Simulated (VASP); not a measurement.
Input of a VASP 6.6.1 run:

Contents of POSCAR:

```
C
1.0
   -2.4560526930     -1.4180026834      3.3470108394
    2.4560526930     -1.4180026834      3.3470108394
    0.0000000000      2.8360053668      3.3470108394
C
8
Direct
    0.1488538426      0.1410539653      0.1714004767
    0.6851123317      0.6611280854      0.1534124699
    0.6601884659      0.1660731200      0.6714864367
    0.1687447888      0.6670137121      0.6555249901
    0.8365920078      0.8240747032      0.8499917210
    0.3525027518      0.3355264006      0.8359802208
    0.3159318682      0.8656925056      0.3073783688
    0.8320739431      0.3394375077      0.3548253161
```

Contents of INCAR.step1:

```
ALGO     = Normal         # electronic algorithm
EDIFF    = 1E-4           # SCF threshold, eV
ENCUT    = 520            # plane-wave cutoff, eV
GGA      = PE             # functional
ISMEAR   = 0              # smearing method
LASPH    = True           # aspherical terms in the spheres
LCHARG   = False          # write CHGCAR
LREAL    = False          # projectors in reciprocal space
LWAVE    = True           # write WAVECAR
NBANDS   = 26             # bands
NELM     = 80             # most SCF steps
PREC     = Accurate       # precision mode
SIGMA    = 0.05           # smearing width, eV
```

INCAR.step2

```
ALGO     = Normal         # electronic algorithm
EDIFF    = 1E-6           # SCF threshold, eV
ENCUT    = 520            # plane-wave cutoff, eV
ISIF     = 2              # what is computed and relaxed
ISMEAR   = 0              # smearing method
ISTART   = 1            
LASPH    = True           # aspherical terms in the spheres
LCHARG   = False          # write CHGCAR
LMIXTAU  = True         
LREAL    = False          # projectors in reciprocal space
LWAVE    = False          # write WAVECAR
METAGGA  = R2SCAN         # meta-GGA
NBANDS   = 26             # bands
NELM     = 80             # most SCF steps
PREC     = Accurate       # precision mode
SIGMA    = 0.05           # smearing width, eV
```

File KPOINTS:

```
k-points
0
Gamma
  6 6 6
```

Potentials or basis: VASP PAW PBE potentials, release 64 (C).

Launch:

```bash
$ cat potpaw_PBE.64/C/POTCAR > POTCAR
$ cp INCAR.step1 INCAR
$ mpirun -np 1 vasp_std > vasp.out
$ cp INCAR.step2 INCAR
$ mpirun -np 1 vasp_std > vasp.out
```

(1) Predict the pressure.

(2) What does it give for the largest force?

## Answers

(1) 9.3 GPa.

(2) 15.963 eV/Å.

Caveat: the cell differs from its parent crystal (atoms moved at random); the stress differs along the axes, from -1 to 17 GPa; the PAW data sets were made with another functional, which shifts forces and pressure a little.

Cost: the r2SCAN single point behind this (8 atoms in its input) took 18 min of wall time on one MPI rank of AMD EPYC 7R43 (Zen 3). The host was shared, so the time is rough.
